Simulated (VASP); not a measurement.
# Ge (Fd-3m) in VASP: single point with PBE

Aim: the single point of Ge with PBE.

Everything below comes from runs of VASP 6.6.1. Logs are shortened: lines on timing, memory, paths and dates and some standing lists are left out, and cuts for length are marked.

**1. The cell of the first run**

It takes space group Fd-3m (No. 227, cubic). The conventional cell has a = 5.761 Å, b = 5.761 Å, c = 5.761 Å, α = 90.00°, β = 90.00°, γ = 90.00°. Ge (site symmetry -43m) has 4 Ge at 2.49 Å within 3.3 Å.

**2. Single point, PBE**

INCAR

```
SYSTEM = Ge
ALGO = Normal
EDIFF = 1E-6
ENCUT = 500
GGA = PE
GGA_COMPAT = .FALSE.
ISIF = 2
ISMEAR = 0
LASPH = .TRUE.
LCHARG = .TRUE.
LELF = .TRUE.
LREAL = .FALSE.
LVHAR = .TRUE.
LWAVE = .FALSE.
NBANDS = 21
NELM = 120
PREC = Accurate
SIGMA = 0.1
```

KPOINTS

```
k-points
0
G
  12 12 12
  0 0 0
```

POSCAR

```
Ge
1.0
    0.0000000000      2.8805274206      2.8805274206
    2.8805274206      0.0000000000      2.8805274206
    2.8805274206      2.8805274206      0.0000000000
Ge
2
Direct
    0.0000000000      0.0000000000      0.0000000000
    0.2500000000      0.2500000000      0.2500000000
```

Potentials or basis: VASP PAW PBE potentials, release 64 (Ge_d).

Started as:

```console
cat potpaw_PBE.64/Ge_d/POTCAR > POTCAR
mpirun -np 1 vasp_std > vasp.out
```

OUTCAR:

```text
SYSTEM = Ge
   EDIFF = 1E-6
   ENCUT = 500
   GGA = PE
   ISIF = 2
   ISMEAR = 0
   LASPH = .TRUE.
   LREAL = .FALSE.
   NELM = 120
   PREC = Accurate

 ion  position               nearest neighbor table
   1  0.000  0.000  0.000-   2 2.49   2 2.49   2 2.49   2 2.49
   2  0.250  0.250  0.250-   1 2.49   1 2.49   1 2.49   1 2.49

  LATTYP: Found a face centered cubic cell.
 ALAT       =     5.7610548412

  Lattice vectors:

 A1 = (   0.0000000000,   2.8805274206,   2.8805274206)
 A2 = (   2.8805274206,   0.0000000000,   2.8805274206)
 A3 = (   2.8805274206,   2.8805274206,   0.0000000000)

Analysis of symmetry for initial positions (statically):
=====================================================================
 Subroutine PRICEL returns:
 Original cell was already a primitive cell.

 Routine SETGRP: Setting up the symmetry group for a
 face centered cubic supercell.

 Subroutine GETGRP returns: Found 48 space group operations
 (whereof 24 operations were pure point group operations)
 out of a pool of 48 trial point group operations.

The static configuration has the point symmetry T_d .
 The point group associated with its full space group is O_h .

Analysis of symmetry for dynamics (positions and initial velocities):
=====================================================================
 Subroutine PRICEL returns:
 Original cell was already a primitive cell.

 Routine SETGRP: Setting up the symmetry group for a
 face centered cubic supercell.

 Subroutine GETGRP returns: Found 48 space group operations
 (whereof 24 operations were pure point group operations)
 out of a pool of 48 trial point group operations.

The dynamic configuration has the point symmetry T_d .
 The point group associated with its full space group is O_h .

 Subroutine INISYM returns: Found 48 space group operations
 (whereof 24 operations are pure point group operations),
 and found     1 'primitive' translations

----------------------------------------------------------------------------------------

                                     Primitive cell

  volume of cell :      47.8020

  direct lattice vectors                    reciprocal lattice vectors
     0.000000000  2.880527421  2.880527421    -0.173579323  0.173579323  0.173579323
     2.880527421  0.000000000  2.880527421     0.173579323 -0.173579323  0.173579323
     2.880527421  2.880527421  0.000000000     0.173579323  0.173579323 -0.173579323

  length of vectors
     4.073680945  4.073680945  4.073680945     0.300648207  0.300648207  0.300648207

  position of ions in fractional coordinates (direct lattice)
[... 79 lines left out ...]
   EDIFF  = 0.1E-05   stopping-criterion for ELM
   LREAL  =      F    real-space projection
   EDIFFG = 0.1E-04   stopping-criterion for IOM
   NSW    =      0    number of steps for IOM
   IBRION =     -1    ionic relax: 0-MD 1-quasi-New 2-CG
   NFREE  =      0    steps in history (QN), initial steepest desc. (CG)
   ISIF   =      2    stress and relaxation
   ISYM   =      2    0-nonsym 1-usesym 2-fastsym
   POTIM  = 0.5000    time-step for ionic-motion
   TEBEG  =    0.0;   TEEND  =   0.0 temperature during run
   PSTRESS=    0.0 pullay stress
   NELECT =      28.0000    total number of electrons
   NUPDOWN=      -1.0000    fix difference up-down
   EMIN   =  10.00;   EMAX   =-10.00  energy-range for DOS
   EFERMI =   0.00;   METHOD = LEGACY
   ISMEAR =     0;   SIGMA  =   0.10  broadening in eV -4-tet -1-fermi 0-gaus
   EFERMI_NEDOS =   21; number of points for ismear=-14 and -15
   IALGO  =     38    algorithm
   IMIX   =      4    mixing-type and parameters
     AMIX     =   0.40;   BMIX     =  1.00
     AMIX_MAG =   1.60;   BMIX_MAG =  1.00
  volume/ion in A,a.u.               =      23.90       161.29
  Fermi-wavevector in a.u.,A,eV,Ry     =   1.369763  2.588477 25.527948  1.876251
  Thomas-Fermi vector in A             =   2.495610
   LORBIT       =      0    0 simple, 1 ext, 2 COOP (PROOUT), +10 PAW based schemes
   GGA     = PE    functional components
   LHFCALC =     F    Hartree Fock is set to
   AEXX    =    0.0000 exact exchange contribution
   IVDW    =     0    specifies the selected vdW correction
   LEPSILON=     F    determine dielectric tensor
   LRPA    =     F    only Hartree local field effects (RPA)
 non-spin polarized calculation
 Gauss-broadening in eV      SIGMA  =   0.10
  energy-cutoff  :      500.00
  volume of cell :       47.80
 maximum number of plane-waves:      1243
 NGX is ok and might be reduce to    30

 number of electron      27.9999979 magnetization

 Free energy of the ion-electron system (eV)
  ---------------------------------------------------
  ext. energy  EPLUGINS =         0.00000000
  ---------------------------------------------------
  free energy    TOTEN  =        -9.03577880 eV

  energy without entropy =       -9.03533588  energy(sigma->0) =       -9.03555734

 E-fermi :   4.4571     XC(G=0):  -9.6702

 val. band max:        4.3232976331   @ k =   0.0833   0.0000   0.0000
 cond. band min:       4.4776733580   @ k =   0.0000   0.0000   0.0000
 fundamental gap:      0.1543757249
 Fermi energy:         4.4571302636

 k-point     1 :       0.0000    0.0000    0.0000
  band No.  band energies     occupation
      1     -20.2688      2.00000
      2     -20.2688      2.00000
      3     -20.2688      2.00000
      4     -20.2367      2.00000
      5     -20.2367      2.00000
      6     -20.0537      2.00000
[... 565 lines left out ...]
     20      13.9743      0.00000
     21      14.5880      0.00000

 [... further k-points ...]

------------------------ aborting loop because EDIFF is reached ----------------------------------------

  FORCE on cell =-STRESS in cart. coord.  units (eV):
  Direction    XX          YY          ZZ          XY          YZ          ZX
  --------------------------------------------------------------------------------------
  -------------------------------------------------------------------------------------
  Total       -0.0290327     -0.0290327     -0.0290327     -0.0000000      0.0000000     -0.0000000
  in kB       -0.9730885     -0.9730885     -0.9730885     -0.0000000      0.0000000     -0.0000000
  external PRESSURE =      -0.9730885 kB  Pullay stress =       0.0000000 kB

 VOLUME and BASIS-vectors are now :
 -----------------------------------------------------------------------------
  energy-cutoff  :      500.00
  volume of cell :       47.80
      direct lattice vectors                 reciprocal lattice vectors
     0.000000000  2.880527421  2.880527421    -0.173579323  0.173579323  0.173579323
     2.880527421  0.000000000  2.880527421     0.173579323 -0.173579323  0.173579323
     2.880527421  2.880527421  0.000000000     0.173579323  0.173579323 -0.173579323

 POSITION                                       TOTAL-FORCE (eV/Angst)
 -----------------------------------------------------------------------------------
      0.00000      0.00000      0.00000        -0.000000     -0.000000     -0.000000
      1.44026      1.44026      1.44026         0.000000      0.000000      0.000000
 -----------------------------------------------------------------------------------
    total drift:                                0.000000      0.000000      0.000000

  FREE ENERGIE OF THE ION-ELECTRON SYSTEM (eV)
  ---------------------------------------------------
  free  energy   TOTEN  =        -9.0357787980 eV

  energy  without entropy=       -9.0353358831  energy(sigma->0) =       -9.03555734
```

stdout:

```text
POSCAR found type information on POSCAR Ge
 POSCAR found :  1 types and       2 ions
 scaLAPACK will be used
 LDA part: xc-table for (Slater+PW92), standard interpolation
 POSCAR, INCAR and KPOINTS ok, starting setup
 FFT: planning ... GRIDC
 FFT: planning ... GRID_SOFT
 FFT: planning ... GRID
 WAVECAR not read
 entering main loop
```

Run time: 58 s. Hardware: 1 thread of Intel Xeon (Emerald Rapids), shared host; peak memory 0.2 GiB.

Results:

```yaml
Free_energy: -9.0358 eV
Pressure: -0.1 GPa
Band_gap_on_the_k_mesh: zero (filled and empty bands touch)
```

Levels at points of the mesh, in eV from the Fermi level:
```tsv
k point	band 12	band 13	band 14	band 15	band 16	band 17
(0.00, 0.00, 0.00)	-0.43	0.02	0.02	0.02	2.55	2.55
(0.50, 0.00, 0.00)	-7.34	-1.30	-1.30	0.05	3.74	3.74
(0.50, 0.50, 0.00)	-8.67	-2.87	-2.87	0.84	0.84	9.09
```

Caveat: semilocal functionals underestimate gaps, and a narrow one can read as zero.

The gap in the log of VASP goes by the Fermi energy; the results here count the filled bands.